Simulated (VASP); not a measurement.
# BAs (R3m) in VASP: single point with r2SCAN

Aim: the single point of BAs with r2SCAN.

Program: VASP 6.6.1. These are calculated values, not measurements. Logs are shortened: lines on timing, memory, paths and dates and some standing lists are left out, and cuts for length are marked.

## (1) The cell of the first run

Symmetry: R3m, No. 160, trigonal system. The conventional cell has a = 3.484 Å, b = 3.484 Å, c = 8.238 Å, α = 90.00°, β = 90.00°, γ = 120.00°. B (site symmetry 3m) has 4 As at 2.07 to 2.12 Å within 2.7 Å. Within 2.7 Å of As (site symmetry 3m) lie 4 B at 2.07 to 2.12 Å.

## (2) Single point, r2SCAN, non-collinear spin, zero start, spin-orbit coupling (epitaxial 111 strain +3.0%)

The input, POSCAR:

```
BAs
1.0
   -0.0569994677      2.4066241645      2.4066241645
    2.4066241645     -0.0569994677      2.4066241645
    2.4066241645      2.4066241645     -0.0569994677
B As
1 1
Direct
   -0.0008363756     -0.0008363756     -0.0008363756
    0.2508363756      0.2508363756      0.2508363756
```

The input, INCAR.step1:

```
SYSTEM = BAs
PREC = Accurate
ENCUT = 520
ISMEAR = -1
SIGMA = 0.02
LREAL = .FALSE.
LASPH = .TRUE.
NELM = 150
LNONCOLLINEAR = .TRUE.
MAGMOM = 0 0 0 0 0 0
LSORBIT = .TRUE.
GGA_COMPAT = .FALSE.
NBANDS = 20
GGA = PE
ALGO = Normal
EDIFF = 1E-4
LWAVE = .TRUE.
LCHARG = .FALSE.
```

The input, INCAR.step2:

```
SYSTEM = BAs
PREC = Accurate
ENCUT = 520
EDIFF = 1E-6
ISMEAR = -1
SIGMA = 0.02
LREAL = .FALSE.
LASPH = .TRUE.
NELM = 150
ALGO = Normal
ISIF = 2
LWAVE = .FALSE.
LCHARG = .FALSE.
LNONCOLLINEAR = .TRUE.
MAGMOM = 0 0 0 0 0 0
LORBIT = 11
LSORBIT = .TRUE.
GGA_COMPAT = .FALSE.
LORBMOM = .TRUE.
METAGGA = R2SCAN
LMIXTAU = .TRUE.
NBANDS = 20
ISTART = 1
```

The input, KPOINTS:

```
regular mesh
0
G
  10 10 10
  0 0 0
```

Potentials or basis: VASP PAW PBE potentials, release 64 (B, As).

Started as:

```sh
> cat potpaw_PBE.64/B/POTCAR potpaw_PBE.64/As/POTCAR > POTCAR
> cp INCAR.step1 INCAR
> mpirun -np 1 vasp_ncl > vasp.out
> cp INCAR.step2 INCAR
> mpirun -np 1 vasp_ncl > vasp.out
```

OUTCAR:

```text
SYSTEM = BAs
   PREC = Accurate
   ENCUT = 520
   EDIFF = 1E-6
   ISMEAR = -1
   LREAL = .FALSE.
   LASPH = .TRUE.
   NELM = 150
   ISIF = 2
   LNONCOLLINEAR = .TRUE.
   LORBIT = 11
   LSORBIT = .TRUE.
   METAGGA = R2SCAN
   ISTART = 1

 ion  position               nearest neighbor table
   1  0.999  0.999  0.999-   2 2.07   2 2.12   2 2.12   2 2.12
   2  0.251  0.251  0.251-   1 2.07   1 2.12   1 2.12   1 2.12

  LATTYP: Found a trigonal (rhomboedric) cell.
 ALAT       =     3.4039577961
 COS(alpha) =     0.4761820349

  Lattice vectors:

 A1 = (  -0.0569994677,   2.4066241645,   2.4066241645)
 A2 = (   2.4066241645,  -0.0569994677,   2.4066241645)
 A3 = (   2.4066241645,   2.4066241645,  -0.0569994677)

Analysis of symmetry for initial positions (statically):
=====================================================================
 Subroutine PRICEL returns:
 Original cell was already a primitive cell.

 Routine SETGRP: Setting up the symmetry group for a
 trigonal (rhombohedral) supercell.

 Subroutine GETGRP returns: Found  6 space group operations
 (whereof  6 operations were pure point group operations)
 out of a pool of 12 trial point group operations.

The static configuration has the point symmetry C_3v.

Analysis of symmetry for dynamics (positions and initial velocities):
=====================================================================
 Subroutine PRICEL returns:
 Original cell was already a primitive cell.

 Routine SETGRP: Setting up the symmetry group for a
 trigonal (rhombohedral) supercell.

 Subroutine GETGRP returns: Found  6 space group operations
 (whereof  6 operations were pure point group operations)
 out of a pool of 12 trial point group operations.

The dynamic configuration has the point symmetry C_3v.

Analysis of structural, dynamic, and magnetic symmetry:
=====================================================================
 Subroutine PRICEL returns:
 Original cell was already a primitive cell.

 Routine SETGRP: Setting up the symmetry group for a
 trigonal (rhombohedral) supercell.

 Subroutine GETGRP returns: Found  6 space group operations
 (whereof  6 operations were pure point group operations)
 out of a pool of 12 trial point group operations.

The overall configuration has the point symmetry C_3v.

 Subroutine INISYM returns: Found  6 space group operations
 (whereof  6 operations are pure point group operations),
 and found     1 'primitive' translations

----------------------------------------------------------------------------------------

                                     Primitive cell

  volume of cell :      28.8678

  direct lattice vectors                    reciprocal lattice vectors
    -0.056999468  2.406624165  2.406624165    -0.200520864  0.205385293  0.205385293
     2.406624165 -0.056999468  2.406624165     0.205385293 -0.200520864  0.205385293
     2.406624165  2.406624165 -0.056999468     0.205385293  0.205385293 -0.200520864

  length of vectors
     3.403957796  3.403957796  3.403957796     0.352951631  0.352951631  0.352951631

  position of ions in fractional coordinates (direct lattice)
     0.999163624  0.999163624  0.999163624
     0.250836376  0.250836376  0.250836376

  ion indices of the primitive-cell ions
   primitive index   ion index
                 1           1
                 2           2

----------------------------------------------------------------------------------------

 KPOINTS: regular mesh

Automatic generation of k-mesh.
 Grid dimensions read from file:
 generate k-points for:   10   10   10

 Generating k-lattice:

  Cartesian coordinates                     Fractional coordinates (reciprocal lattice)
    -0.020052086  0.020538529  0.020538529     0.100000000  0.000000000  0.000000000
     0.020538529 -0.020052086  0.020538529     0.000000000  0.100000000  0.000000000
[... 99 lines left out ...]
 number of electron       8.0000000 magnetization      -0.0000000      0.0000000      0.0000000

 Free energy of the ion-electron system (eV)
  ---------------------------------------------------
  ext. energy  EPLUGINS =         0.00000000
  ---------------------------------------------------
  free energy    TOTEN  =       -22.21448538 eV

  energy without entropy =      -22.21448538  energy(sigma->0) =      -22.21448538

 E-fermi :   5.9140     XC(G=0): -10.8744

 val. band max:        5.5510074281   @ k =   0.0000   0.0000   0.0000
 cond. band min:       6.7815801342   @ k =  -0.4000  -0.4000  -0.0000
 fundamental gap:      1.2305727060
 Fermi energy:         5.9140044076

 k-point     1 :       0.0000    0.0000    0.0000
  band No.  band energies     occupation
      1     -10.2310      1.00000
      2     -10.2310      1.00000
      3       5.2184      1.00000
      4       5.2184      1.00000
      5       5.3968      1.00000
      6       5.3968      1.00000
[... 541 lines left out ...]
     19      17.7095      0.00000
     20      17.7347      0.00000

 [... further k-points ...]

------------------------ aborting loop because EDIFF is reached ----------------------------------------

  FORCE on cell =-STRESS in cart. coord.  units (eV):
  Direction    XX          YY          ZZ          XY          YZ          ZX
  --------------------------------------------------------------------------------------
  -------------------------------------------------------------------------------------
  Total       -1.1626514     -1.1626514     -1.1626514      0.5965675      0.5965675      0.5965675
  in kB      -64.5277915    -64.5277915    -64.5277915     33.1098246     33.1098246     33.1098246
  external PRESSURE =     -64.5277915 kB  Pullay stress =       0.0000000 kB

 VOLUME and BASIS-vectors are now :
 -----------------------------------------------------------------------------
  energy-cutoff  :      520.00
  volume of cell :       28.87
      direct lattice vectors                 reciprocal lattice vectors
    -0.056999468  2.406624165  2.406624165    -0.200520864  0.205385293  0.205385293
     2.406624165 -0.056999468  2.406624165     0.205385293 -0.200520864  0.205385293
     2.406624165  2.406624165 -0.056999468     0.205385293  0.205385293 -0.200520864

 POSITION                                       TOTAL-FORCE (eV/Angst)
 -----------------------------------------------------------------------------------
      4.75227      4.75227      4.75227        -0.003241     -0.003241     -0.003241
      1.19304      1.19304      1.19304         0.003241      0.003241      0.003241
 -----------------------------------------------------------------------------------
    total drift:                               -0.000101     -0.000101     -0.000101

  FREE ENERGIE OF THE ION-ELECTRON SYSTEM (eV)
  ---------------------------------------------------
  free  energy   TOTEN  =       -22.2144853816 eV

  energy  without entropy=      -22.2144853816  energy(sigma->0) =      -22.21448538

 orbital moment (x)

 # of ion     p       d       tot
 ----------------------------------------
  1         0.000   0.000   0.000
  2         0.000  -0.000  -0.000
 ----------------------------------------
            0.000  -0.000   0.000

 orbital moment (y)

 # of ion     p       d       tot
 ----------------------------------------
  1         0.000   0.000   0.000
  2        -0.000   0.000   0.000
 ----------------------------------------
            0.000   0.000   0.000

 orbital moment (z)

 # of ion     p       d       tot
 ----------------------------------------
  1        -0.000   0.000  -0.000
  2         0.000  -0.000  -0.000
 ----------------------------------------
           -0.000  -0.000  -0.000

 Spin-Orbit-Coupling matrix elements

 Ion:    1  E_soc:     -0.0000092
 l=   1
     0.0000000    -0.0000015    -0.0000015
    -0.0000015     0.0000000    -0.0000015
    -0.0000015    -0.0000015     0.0000000
 l=   2
     0.0000000     0.0000000     0.0000000     0.0000000     0.0000000
     0.0000000     0.0000000     0.0000000     0.0000000     0.0000000
     0.0000000     0.0000000     0.0000000     0.0000000     0.0000000
     0.0000000     0.0000000     0.0000000     0.0000000     0.0000000
     0.0000000     0.0000000     0.0000000     0.0000000     0.0000000
 l=   3
     0.0000000     0.0000000     0.0000000     0.0000000     0.0000000     0.0000000     0.0000000
     0.0000000     0.0000000     0.0000000     0.0000000     0.0000000     0.0000000     0.0000000
     0.0000000     0.0000000     0.0000000     0.0000000     0.0000000     0.0000000     0.0000000
     0.0000000     0.0000000     0.0000000     0.0000000     0.0000000     0.0000000     0.0000000
     0.0000000     0.0000000     0.0000000     0.0000000     0.0000000     0.0000000     0.0000000
     0.0000000     0.0000000     0.0000000     0.0000000     0.0000000     0.0000000     0.0000000
     0.0000000     0.0000000     0.0000000     0.0000000     0.0000000     0.0000000     0.0000000

 Ion:    2  E_soc:     -0.0204739
 l=   1
     0.0000000    -0.0033887    -0.0033887
    -0.0033887     0.0000000    -0.0033887
    -0.0033887    -0.0033887     0.0000000
 l=   2
     0.0000000    -0.0000122     0.0000000    -0.0000122    -0.0000114
    -0.0000122     0.0000000    -0.0000086    -0.0000122    -0.0000029
     0.0000000    -0.0000086     0.0000000    -0.0000086     0.0000000
    -0.0000122    -0.0000122    -0.0000086     0.0000000    -0.0000029
    -0.0000114    -0.0000029     0.0000000    -0.0000029     0.0000000
 l=   3
     0.0000000     0.0000000     0.0000000     0.0000000     0.0000000     0.0000000     0.0000000
     0.0000000     0.0000000     0.0000000     0.0000000     0.0000000     0.0000000     0.0000000
     0.0000000     0.0000000     0.0000000     0.0000000     0.0000000     0.0000000     0.0000000
     0.0000000     0.0000000     0.0000000     0.0000000     0.0000000     0.0000000     0.0000000
     0.0000000     0.0000000     0.0000000     0.0000000     0.0000000     0.0000000     0.0000000
     0.0000000     0.0000000     0.0000000     0.0000000     0.0000000     0.0000000     0.0000000
     0.0000000     0.0000000     0.0000000     0.0000000     0.0000000     0.0000000     0.0000000

 total charge

# of ion       s       p       d       tot
------------------------------------------
    1        0.662   1.103   0.000   1.764
    2        1.174   1.651   0.082   2.906
--------------------------------------------------
tot          1.836   2.753   0.082   4.670

 magnetization (x)

# of ion       s       p       d       tot
------------------------------------------
    1        0.000   0.000   0.000   0.000
    2        0.000  -0.000  -0.000  -0.000
--------------------------------------------------
tot          0.000   0.000  -0.000   0.000

 magnetization (y)

# of ion       s       p       d       tot
------------------------------------------
    1        0.000  -0.000   0.000  -0.000
    2        0.000   0.000   0.000   0.000
--------------------------------------------------
tot          0.000  -0.000   0.000  -0.000

 magnetization (z)

# of ion       s       p       d       tot
------------------------------------------
    1       -0.000   0.000   0.000  -0.000
    2        0.000  -0.000   0.000  -0.000
--------------------------------------------------
tot         -0.000   0.000   0.000  -0.000
```

It took 11 min on 1 thread of Intel Xeon 6975P-C (Granite Rapids), shared host; peak memory 0.41 GiB.

What came out:

```
Free energy                                           : -22.2145 eV
Pressure                                              : -6.5 GPa
Largest force                                         : 0.006 eV/Å
Net moment                                            : 0.00 μB per cell
Valence electrons inside the program's atomic spheres : B 1.76; As 2.91
```

Forces in eV/Å, atoms in the order of the input:
```
B   -0.003 -0.003 -0.003
As   0.003  0.003  0.003
```

Moments on the atoms (μB; x, y, z):
```
B   0.00 0.00 0.00
As  0.00 0.00 0.00
```

Caveat: the cell differs from its parent crystal (epitaxial 111 strain +3.0%); the cell stands under tension; the PAW data sets were made with another functional, which shifts forces and pressure a little.
